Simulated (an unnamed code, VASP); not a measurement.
One calculation of SbS4, two programs

```
CELL_PARAMETERS angstrom
-2.15531 2.15531 6.39743
2.15531 -2.15531 6.39743
2.15531 2.15531 -6.39743
ATOMIC_POSITIONS crystal
Sb 0.00000 0.00000 0.00000
S 0.59355 0.14930 0.00000
S 0.14930 0.59355 0.00000
S 0.40645 0.40645 0.55575
S 0.85070 0.85070 0.44425
```

Alike in both runs: functional r2SCAN; k mesh 10 × 10 × 10; occupations gaussian, width 0.1 eV; no spin polarisation.

The unnamed code relaxed the structure, and its values are those at the end. VASP's run is a single point on that final structure, the one shown.

|  | VASP | unnamed code |
| --- | --- | --- |
| version | VASP 6.6.1 | unnamed code |
| potentials or method | VASP PAW PBE potentials, release 64 (Sb, S) | scalar-relativistic, plane waves, PAW |
| plane-wave cutoff (eV) | 520 | 500 |
| valence electrons in the cell | 29 | 39 |

The unnamed code gave:

| Item | Value |
| --- | --- |
| gap on the k mesh at the Fermi level (eV) | none |
| pressure (GPa) | 0.1 |
| rms of the force components (eV/Å) | 0.002 |

What did VASP give for the same quantities?

gap on the k mesh at the Fermi level (eV): none; pressure (GPa): 0.1; rms of the force components (eV/Å): 0.009.

VASP's potentials were made for PBE, not for r2SCAN. A gap of «none» marks a metal or a gap that the smearing closes. With one functional, cell and mesh, what is left measures potentials, basis and numerics. VASP's potentials hold 29 valence electrons a cell and the unnamed code's 39, so a difference there can come from the potentials and not from the codes.

Spin-orbit coupling is off throughout.

Time and hardware:

- unnamed code: 58 s of wall time on 2 threads of an Intel Xeon 6975P-C (Granite Rapids), started by `dft run input.yaml --threads 2 --pin off --max-ram 5120MiB --backend cpu --events-out ev --progress --plain --runs-dir out`.

Each time is that of a single run on a shared host, so it is rough. The unnamed code's time covers its whole relaxation, of 4 steps. The unnamed code was a development build.
